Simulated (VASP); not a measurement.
# CoSn (P6/mmm) in VASP: a series of runs

Runs on CoSn. Level: PBE. Tasks: single point.

All numbers are computed with VASP 6.6.1; they aren't measurements. Logs are shortened: lines on timing, memory, paths and dates and some standing lists are left out, and cuts for length are marked.

### Step 1. The cell of the first run

Symmetry: P6/mmm, No. 191, hexagonal system. The conventional cell has a = 5.188 Å, b = 5.188 Å, c = 4.144 Å, α = 90.00°, β = 90.00°, γ = 120.00°. Within 3.4 Å of Co (site symmetry mmm) lie 6 Sn at 2.56 to 2.59 Å and 4 Co at 2.59 Å. Within 3.4 Å of Sn (site symmetry -6m2) lie 6 Co at 2.56 Å and 3 Sn at 3.00 Å. Within 3.4 Å of Sn (site symmetry 6/mmm) lie 6 Co at 2.59 Å.

### Step 2. Single point, PBE (16.10 Å³/atom)

File INCAR:

```
SYSTEM = CoSn
PREC     = Accurate       ! precision mode
ENCUT    = 520            ! plane-wave cutoff, eV
EDIFF    = 1E-6           ! SCF threshold, eV
ISMEAR   = 0              ! smearing method
SIGMA    = 0.1            ! smearing width, eV
LREAL    = .FALSE.        ! projectors in reciprocal space
LASPH    = .TRUE.         ! aspherical terms in the spheres
NELM     = 80             ! most SCF steps
ALGO     = Fast           ! electronic algorithm
ISIF     = 2              ! what is computed and relaxed
LWAVE    = .FALSE.        ! write WAVECAR
LCHARG   = .FALSE.        ! write CHGCAR
GGA      = PE             ! functional
NBANDS   = 44             ! bands
```

File KPOINTS:

```
regular mesh
0
G
  9 9 8
  0 0 0
```

File POSCAR:

```
CoSn
1.0
    5.1884862293      0.0000000000      0.0000000000
   -2.5942431146      4.4933608818      0.0000000000
    0.0000000000      0.0000000000      4.1438881657
Co Sn
3 3
Direct
    0.0000000000      0.5000000000      0.0000000000
    0.5000000000      0.5000000000      0.0000000000
    0.5000000000      0.0000000000      0.0000000000
    0.6666666667      0.3333333333      0.5000000000
    0.3333333333      0.6666666667      0.5000000000
    0.0000000000      0.0000000000      0.0000000000
```

Potentials or basis: VASP PAW PBE potentials, release 64 (Co, Sn_d).

Started as:

```console
$ cat potpaw_PBE.64/Co/POTCAR potpaw_PBE.64/Sn_d/POTCAR > POTCAR
$ mpirun -np 1 vasp_std > vasp.out
```

OUTCAR:

```text
SYSTEM = CoSn
   PREC = Accurate
   ENCUT = 520
   EDIFF = 1E-6
   ISMEAR = 0
   LREAL = .FALSE.
   LASPH = .TRUE.
   NELM = 80
   ISIF = 2
   GGA = PE

 ion  position               nearest neighbor table
   1  0.000  0.500  0.000-   4 2.56   5 2.56   4 2.56   5 2.56   2 2.59   2 2.59   6 2.59   6 2.59
                             3 2.59   3 2.59
   2  0.500  0.500  0.000-   4 2.56   5 2.56   4 2.56   5 2.56   1 2.59   1 2.59   3 2.59   3 2.59
                             6 2.59   6 2.59
   3  0.500  0.000  0.000-   4 2.56   5 2.56   4 2.56   5 2.56   6 2.59   6 2.59   2 2.59   2 2.59
                             1 2.59   1 2.59
   4  0.667  0.333  0.500-   1 2.56   1 2.56   3 2.56   3 2.56   2 2.56   2 2.56   5 3.00   5 3.00
                             5 3.00   6 3.64   6 3.64   6 3.64   6 3.64   6 3.64   6 3.64
   5  0.333  0.667  0.500-   1 2.56   1 2.56   3 2.56   3 2.56   2 2.56   2 2.56   4 3.00   4 3.00
                             4 3.00   6 3.64   6 3.64   6 3.64   6 3.64   6 3.64   6 3.64
   6  0.000  0.000  0.000-   3 2.59   3 2.59   1 2.59   1 2.59   2 2.59   2 2.59   5 3.64   4 3.64
                             5 3.64   4 3.64   4 3.64   5 3.64   5 3.64   4 3.64   5 3.64   5 3.64

  LATTYP: Found a hexagonal cell.
 ALAT       =     5.1884862293
 C/A-ratio  =     0.7986699747

  Lattice vectors:

 A1 = (   5.1884862293,   0.0000000000,   0.0000000000)
 A2 = (  -2.5942431146,   4.4933608818,   0.0000000000)
 A3 = (   0.0000000000,   0.0000000000,   4.1438881657)

Analysis of symmetry for initial positions (statically):
=====================================================================
 Subroutine PRICEL returns:
 Original cell was already a primitive cell.

 Routine SETGRP: Setting up the symmetry group for a
 hexagonal supercell.

 Subroutine GETGRP returns: Found 24 space group operations
 (whereof 24 operations were pure point group operations)
 out of a pool of 24 trial point group operations.

The static configuration has the point symmetry D_6h.

Analysis of symmetry for dynamics (positions and initial velocities):
=====================================================================
 Subroutine PRICEL returns:
 Original cell was already a primitive cell.

 Routine SETGRP: Setting up the symmetry group for a
 hexagonal supercell.

 Subroutine GETGRP returns: Found 24 space group operations
 (whereof 24 operations were pure point group operations)
 out of a pool of 24 trial point group operations.

The dynamic configuration has the point symmetry D_6h.

 Subroutine INISYM returns: Found 24 space group operations
 (whereof 24 operations are pure point group operations),
 and found     1 'primitive' translations

----------------------------------------------------------------------------------------

                                     Primitive cell

  volume of cell :      96.6095

  direct lattice vectors                    reciprocal lattice vectors
     5.188486229  0.000000000  0.000000000     0.192734442  0.111275282  0.000000000
    -2.594243115  4.493360882  0.000000000     0.000000000  0.222550564  0.000000000
     0.000000000  0.000000000  4.143888166     0.000000000  0.000000000  0.241319254

  length of vectors
     5.188486229  5.188486229  4.143888166     0.222550564  0.222550564  0.241319254

  position of ions in fractional coordinates (direct lattice)
     1.000000000  0.500000000  0.000000000
     0.500000000  0.500000000  0.000000000
     0.500000000  0.000000000  0.000000000
     0.666666667  0.333333333  0.500000000
     0.333333333  0.666666667  0.500000000
     0.000000000  0.000000000  0.000000000

  ion indices of the primitive-cell ions
   primitive index   ion index
                 1           1
                 2           2
                 3           3
                 4           4
                 5           5
                 6           6

----------------------------------------------------------------------------------------

 KPOINTS: regular mesh

Automatic generation of k-mesh.
 Grid dimensions read from file:
 generate k-points for:    9    9    8

 Generating k-lattice:

  Cartesian coordinates                     Fractional coordinates (reciprocal lattice)
     0.021414938  0.012363920  0.000000000     0.111111111 -0.000000000  0.000000000
     0.000000000  0.024727840  0.000000000     0.000000000  0.111111111  0.000000000
     0.000000000  0.000000000  0.030164907     0.000000000  0.000000000  0.125000000

  Length of vectors
     0.024727840  0.024727840  0.030164907

  Shift w.r.t. Gamma in fractional coordinates (k-lattice)
     0.000000000  0.000000000  0.000000000

 Subroutine IBZKPT returns following result:
 ===========================================

 Found     60 irreducible k-points:

 Following reciprocal coordinates:
            Coordinates               Weight
  0.000000  0.000000  0.000000      1.000000
  0.111111  0.000000  0.000000      6.000000
  0.222222  0.000000  0.000000      6.000000
  0.333333  0.000000  0.000000      6.000000
  0.444444  0.000000  0.000000      6.000000
  0.111111  0.111111  0.000000      6.000000
[... 16 lines left out ...]
  0.333333  0.222222  0.125000     24.000000
  0.333333  0.333333  0.125000      4.000000
 [... further k-points ...]
   k-points           NKPTS =     60   k-points in BZ     NKDIM =     60   number of bands    NBANDS=     44
   number of dos      NEDOS =    301   number of ions     NIONS =      6
   total plane-waves  NPLWV =  51200
   dimension x,y,z NGX =    40 NGY =   40 NGZ =   32
   dimension x,y,z NGXF=    80 NGYF=   80 NGZF=   64
   ions per type =               3   3
   NGX,Y,Z   is equivalent  to a cutoff of  12.82, 12.82, 12.84 a.u.
   NGXF,Y,Z  is equivalent  to a cutoff of  25.63, 25.63, 25.68 a.u.
 SYSTEM =  CoSn
   PREC   = accura    normal or accurate (medium, high low for compatibility)
   ISTART =      0    job   : 0-new  1-cont  2-samecut
   ICHARG =      2    charge: 1-file 2-atom 10-const
   ISPIN  =      1    spin polarized calculation?
   LNONCOLLINEAR =      F non collinear calculations
   LSORBIT =      F    spin-orbit coupling
   LASPH  =      T    aspherical Exc in radial PAW
   ENCUT  =  520.0 eV  38.22 Ry    6.18 a.u.   9.65  9.65  7.70*2*pi/ulx,y,z
   NELM   =     80;   NELMIN=  2; NELMDL= -5     # of ELM steps
   EDIFF  = 0.1E-05   stopping-criterion for ELM
   LREAL  =      F    real-space projection
   EDIFFG = 0.1E-04   stopping-criterion for IOM
   NSW    =      0    number of steps for IOM
   IBRION =     -1    ionic relax: 0-MD 1-quasi-New 2-CG
   NFREE  =      0    steps in history (QN), initial steepest desc. (CG)
   ISIF   =      2    stress and relaxation
   ISYM   =      2    0-nonsym 1-usesym 2-fastsym
   POTIM  = 0.5000    time-step for ionic-motion
   TEBEG  =    0.0;   TEEND  =   0.0 temperature during run
   PSTRESS=    0.0 pullay stress
   NELECT =      69.0000    total number of electrons
   NUPDOWN=      -1.0000    fix difference up-down
   EMIN   =  10.00;   EMAX   =-10.00  energy-range for DOS
   EFERMI =   0.00;   METHOD = LEGACY
   ISMEAR =     0;   SIGMA  =   0.10  broadening in eV -4-tet -1-fermi 0-gaus
   EFERMI_NEDOS =   21; number of points for ismear=-14 and -15
   IALGO  =     68    algorithm
   IMIX   =      4    mixing-type and parameters
     AMIX     =   0.40;   BMIX     =  1.00
     AMIX_MAG =   1.60;   BMIX_MAG =  1.00
  volume/ion in A,a.u.               =      16.10       108.66
  Fermi-wavevector in a.u.,A,eV,Ry     =   1.463360  2.765350 29.135824  2.141423
  Thomas-Fermi vector in A             =   2.579464
   LORBIT       =      0    0 simple, 1 ext, 2 COOP (PROOUT), +10 PAW based schemes
   GGA     = PE    functional components
   LHFCALC =     F    Hartree Fock is set to
   AEXX    =    0.0000 exact exchange contribution
   IVDW    =     0    specifies the selected vdW correction
   LEPSILON=     F    determine dielectric tensor
   LRPA    =     F    only Hartree local field effects (RPA)
 non-spin polarized calculation
 RMM-DIIS sequential band-by-band and
 Gauss-broadening in eV      SIGMA  =   0.10
  energy-cutoff  :      520.00
  volume of cell :       96.61
 maximum number of plane-waves:      2631
 NGX is ok and might be reduce to    40
   NGX = 19   NGY = 19   NGZ = 15

 number of electron      68.9999983 magnetization

 Free energy of the ion-electron system (eV)
  ---------------------------------------------------
  ext. energy  EPLUGINS =         0.00000000
  ---------------------------------------------------
  free energy    TOTEN  =       -33.09592401 eV

  energy without entropy =      -33.08438718  energy(sigma->0) =      -33.09015559

 E-fermi :  10.6084     XC(G=0): -12.0325

 val. band max:       10.6024462858   @ k =   0.3333   0.0000   0.1250
 cond. band min:      10.6715707861   @ k =   0.4444   0.1111   0.2500
 fundamental gap:      0.0691245002
 Fermi energy:        10.6084374933

 k-point     1 :       0.0000    0.0000    0.0000
  band No.  band energies     occupation
      1     -10.9085      2.00000
      2     -10.7932      2.00000
      3     -10.7932      2.00000
      4     -10.7907      2.00000
      5     -10.7907      2.00000
      6     -10.7055      2.00000
[... 36 lines left out ...]
     43      16.9503      0.00000
     44      17.4094      0.00000

 k-point     2 :       0.1111    0.0000    0.0000
  band No.  band energies     occupation
      1     -10.9072      2.00000
      2     -10.8053      2.00000
      3     -10.8004      2.00000
      4     -10.7928      2.00000
      5     -10.7913      2.00000
      6     -10.7145      2.00000
[... 36 lines left out ...]
     43      16.4189      0.00000
     44      16.7435      0.00000

 k-point     3 :       0.2222    0.0000    0.0000
  band No.  band energies     occupation
      1     -10.9038      2.00000
      2     -10.8294      2.00000
      3     -10.8188      2.00000
      4     -10.7978      2.00000
      5     -10.7908      2.00000
      6     -10.7226      2.00000
[... 976 lines left out ...]
     43      16.5818      0.00000
     44      17.1506      0.00000

 k-point    24 :       0.3333    0.3333    0.1250
  band No.  band energies     occupation
      1     -10.9083      2.00000
      2     -10.8873      2.00000
      3     -10.7906      2.00000
      4     -10.7906      2.00000
      5     -10.7763      2.00000
      6     -10.7763      2.00000
[... 36 lines left out ...]
     43      17.6141      0.00000
     44      17.6909      0.00000

 [... further k-points ...]
[... 5 lines left out ...]
  --------------------------------------------------------------------------------------
  -------------------------------------------------------------------------------------
  Total        5.4457215      5.4457215      5.4025702      0.0000000      0.0000000     -0.0000000
  in kB       90.3121152     90.3121152     89.5964921      0.0000000      0.0000000     -0.0000000
  external PRESSURE =      90.0735742 kB  Pullay stress =       0.0000000 kB

 VOLUME and BASIS-vectors are now :
 -----------------------------------------------------------------------------
  energy-cutoff  :      520.00
  volume of cell :       96.61
      direct lattice vectors                 reciprocal lattice vectors
     5.188486229  0.000000000  0.000000000     0.192734442  0.111275282  0.000000000
    -2.594243115  4.493360882  0.000000000     0.000000000  0.222550564  0.000000000
     0.000000000  0.000000000  4.143888166     0.000000000  0.000000000  0.241319254

 POSITION                                       TOTAL-FORCE (eV/Angst)
 -----------------------------------------------------------------------------------
     -1.29712      2.24668      0.00000        -0.000000      0.000000      0.000000
      1.29712      2.24668      0.00000        -0.000000      0.000000      0.000000
      2.59424      0.00000      0.00000        -0.000000      0.000000      0.000000
      2.59424      1.49779      2.07194        -0.000000      0.000000      0.000000
     -0.00000      2.99557      2.07194         0.000000      0.000000      0.000000
      0.00000      0.00000      0.00000        -0.000000      0.000000      0.000000
 -----------------------------------------------------------------------------------
    total drift:                               -0.000000      0.000000     -0.000000

  FREE ENERGIE OF THE ION-ELECTRON SYSTEM (eV)
  ---------------------------------------------------
  free  energy   TOTEN  =       -33.0959240098 eV

  energy  without entropy=      -33.0843871785  energy(sigma->0) =      -33.09015559
```

Run time: 2.5 min. Hardware: 1 thread of Intel Xeon 6975P-C (Granite Rapids), shared host; peak memory 0.35 GiB.

Results:

* Free energy: -33.0959 eV
* Pressure: 9.0 GPa
* Band gap on the k mesh: zero (an odd number of electrons rules out a gap without spin polarisation)

Caveat: the cell stands under pressure; spin-orbit coupling is left out, which moves the levels of the heavy elements; the run has no spin polarisation. Spin polarisation is off, so any magnetic state and its effect on volume and gap are missing.

### Step 3. Single point, PBE (16.62 Å³/atom)

This run uses another cell than the first one, of 16.62 Å³/atom.

File INCAR:

```
SYSTEM = CoSn
ALGO     = Fast           ! electronic algorithm
EDIFF    = 1E-6           ! SCF threshold, eV
ENCUT    = 520            ! plane-wave cutoff, eV
GGA      = PE             ! functional
ISIF     = 2              ! what is computed and relaxed
ISMEAR   = 0              ! smearing method
LASPH    = .TRUE.         ! aspherical terms in the spheres
LCHARG   = .FALSE.        ! write CHGCAR
LREAL    = .FALSE.        ! projectors in reciprocal space
LWAVE    = .FALSE.        ! write WAVECAR
NBANDS   = 44             ! bands
NELM     = 80             ! most SCF steps
PREC     = Accurate       ! precision mode
SIGMA    = 0.1            ! smearing width, eV
```

File KPOINTS:

```
k-points
0
G
  9 9 8
  0 0 0
```

Edit POSCAR of step 2 so:

```diff
@@ -2,5 +2,5 @@
 1.0
-    5.1884862293      0.0000000000      0.0000000000
-   -2.5942431146      4.4933608818      0.0000000000
-    0.0000000000      0.0000000000      4.1438881657
+    5.2431058877      0.0000000000      0.0000000000
+   -2.6215529438      4.5406628935      0.0000000000
+    0.0000000000      0.0000000000      4.1875112468
 Co Sn
```

Potentials or basis: VASP PAW PBE potentials, release 64 (Co, Sn_d).

Started as:

```console
$ cat potpaw_PBE.64/Co/POTCAR potpaw_PBE.64/Sn_d/POTCAR > POTCAR
$ mpirun -np 1 vasp_std > vasp.out
```

Wall time 2.9 min (1 thread of Intel Xeon 6975P-C (Granite Rapids), shared host); peak memory 0.35 GiB.

It converged, with:

| Quantity | Value |
| --- | --- |
| Free energy | -33.2219 eV |
| Pressure | 4.0 GPa |
| Band gap on the k mesh | zero (an odd number of electrons rules out a gap without spin polarisation) |

Levels at points of the mesh, in eV from the Fermi level:
```csv
k point,band 32,band 33,band 34,band 35,band 36,band 37
"(0.00, 0.00, 0.00)",-0.43,-0.40,-0.40,0.55,0.67,1.42
"(0.00, 0.00, 0.50)",-0.50,-0.48,-0.48,-0.39,-0.39,-0.13
```

Caveat: the cell stands under pressure; spin-orbit coupling is left out, which moves the levels of the heavy elements; the run has no spin polarisation.

(Continued in part 2 of 2.)
